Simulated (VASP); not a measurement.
Write the native input for VASP 6.6.1 that does the following.

| Quantity | Value |
| --- | --- |
| Task | single point |
| Functional | PBEsol |
| Potentials or basis | VASP PAW PBE potentials, release 64 (Al, H) |
| Cutoff | 520 eV |
| k mesh | 3 × 3 × 3 |
| Occupations | gaussian, width 0.1 eV |
| Spin | no spin polarisation |
| Dipole correction | no |
| Further INCAR settings | LREAL = Auto; ALGO = Normal; EDIFF = 1e-06; NBANDS = 70 |

The structure of Al32H (a cell with a defect) lies in POSCAR:

```
Al32H
1.0
    8.1000000000      0.0000000000      0.0000000000
    0.0000000000      8.1000000000      0.0000000000
    0.0000000000      0.0000000000      8.1000000000
Al H
32 1
Direct
    0.4952871605     -0.0010962963     -0.0025248148
    0.7472414815      0.2508186420     -0.0016639506
    0.7343101235      0.0084892593      0.2406412346
   -0.0020855556     -0.0020659259      0.0005216049
    0.2487871605      0.2488079012      0.0003676543
    0.4992655556      0.4992801235     -0.0003718519
    0.7495338272      0.7495509877     -0.0005092593
    0.2485990123     -0.0020654321      0.2512388889
    0.4953007407      0.2517038272      0.2502491358
    0.7487571605      0.5003414815      0.2499643210
    0.5003369136     -0.0008135802      0.5003527160
    0.7495480247      0.2496660494      0.4996041975
    0.7487623457     -0.0008098765      0.7488220988
   -0.0011116049      0.4953145679     -0.0025095062
    0.2507975309      0.7472523457     -0.0016570370
   -0.0020897531      0.2486196296      0.2512432099
    0.2516753086      0.4953264198      0.2502524691
    0.5003150617      0.7487739506      0.2499666667
    0.0085056790      0.0085043210      0.5148935802
    0.2508129630      0.2508248148      0.5019137037
    0.4986887654      0.4987004938      0.5005956790
    0.7464306173      0.7464411111      0.5027106173
    0.2517087654     -0.0010829630      0.7538496296
    0.4992785185      0.2495144444      0.7498790123
    0.7485651852      0.4987061728      0.7504500000
    0.0084622222      0.7343627160      0.2406709877
   -0.0008235802      0.5003495062      0.5003600000
    0.2496520988      0.7495585185      0.4996108642
   -0.0010951852      0.2517216049      0.7538491358
    0.2495038272      0.4992890123      0.7498820988
    0.4986932099      0.7485750617      0.7504509877
   -0.0008234568      0.7487722222      0.7488340741
    0.9045925926      0.9046560494      0.3446120988
```

One way to write it, as run:

INCAR

```
PREC     = Accurate       # precision mode
ENCUT    = 520            # plane-wave cutoff, eV
EDIFF    = 1E-6           # SCF threshold, eV
ISMEAR   = 0              # smearing method
SIGMA    = 0.1            # smearing width, eV
LREAL    = Auto         
LASPH    = True           # aspherical terms in the spheres
NELM     = 80             # most SCF steps
ALGO     = Normal         # electronic algorithm
ISIF     = 2              # what is computed and relaxed
LWAVE    = False          # write WAVECAR
LCHARG   = False          # write CHGCAR
GGA      = PS             # functional
NBANDS   = 70             # bands
```

KPOINTS

```
Automatic mesh
0
Gamma
  3 3 3
```

Potentials or basis: VASP PAW PBE potentials, release 64 (Al, H).

Launch:

```console
$ cat potpaw_PBE.64/Al/POTCAR potpaw_PBE.64/H/POTCAR > POTCAR
$ mpirun -np 1 vasp_std > vasp.out
```

It gave:

The pressure is -0.9 GPa. The largest force is 0.299 eV/Å. The band gap on the k mesh is zero (an odd number of electrons rules out a gap without spin polarisation).

Caveat: the PAW data sets were made with another functional, which shifts forces and pressure a little.

Wall time 6 min on 1 thread of Intel(R) Xeon(R) Platinum 8488C (Sapphire Rapids), on a shared host, peak memory 0.65 GiB.
